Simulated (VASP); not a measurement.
BP: single point with PBE+D3(BJ)

The system is BP, a slab with vacuum.

```
B P
1.0
     3.20598    0.00000    0.00000
    -1.60299    2.77646    0.00000
     0.00000    0.00000   17.50000
B P
2 2
Direct
  0.33333 0.66667 0.25714
  0.55556 0.44444 0.44286
  0.66667 0.33333 0.25714
  0.88889 0.11111 0.44286
```

This cell differs from its parent crystal: layers slid over each other.

```yaml
Program: VASP 6.6.1
Task: single point
Functional: PBE
Dispersion: D3(BJ)
Potentials_or_basis: VASP PAW PBE potentials, release 64 (B, P)
Cutoff: 420 eV
k_mesh: 9 × 9 × 1
Occupations: gaussian, width 0.05 eV
Spin: no spin polarisation
Dipole_correction: yes
Further_INCAR_settings: ALGO = Normal; EDIFF = 1e-06; NBANDS = 16; NELMDL = -8
```

```json
{
  "Largest force": "0.301 eV/Å",
  "Band gap on the k mesh": "0.79 eV",
  "Dispersion energy per atom": "-0.191 eV"
}
```

Forces on the atoms (eV/Å):
```
B    0.065 -0.037 -0.158
B   -0.077  0.045  0.035
P   -0.164  0.095 -0.099
P    0.177 -0.102  0.222
```

Levels at points of the mesh, in eV from the valence-band top:
| k point | band 6 | band 7 | band 8 | band 9 | band 10 | band 11 |
| --- | --- | --- | --- | --- | --- | --- |
| (0.00, 0.00, 0.00) | -1.73 | -1.59 | -1.59 | 3.95 | 4.52 | 4.59 |

Run time: 2.6 min on 1 thread of Intel(R) Xeon(R) Processor (Emerald Rapids), on a shared host, peak memory 0.26 GiB.

Caveat: the cell differs from its parent crystal (layers slid over each other); semilocal functionals underestimate gaps, and a narrow one can read as zero.
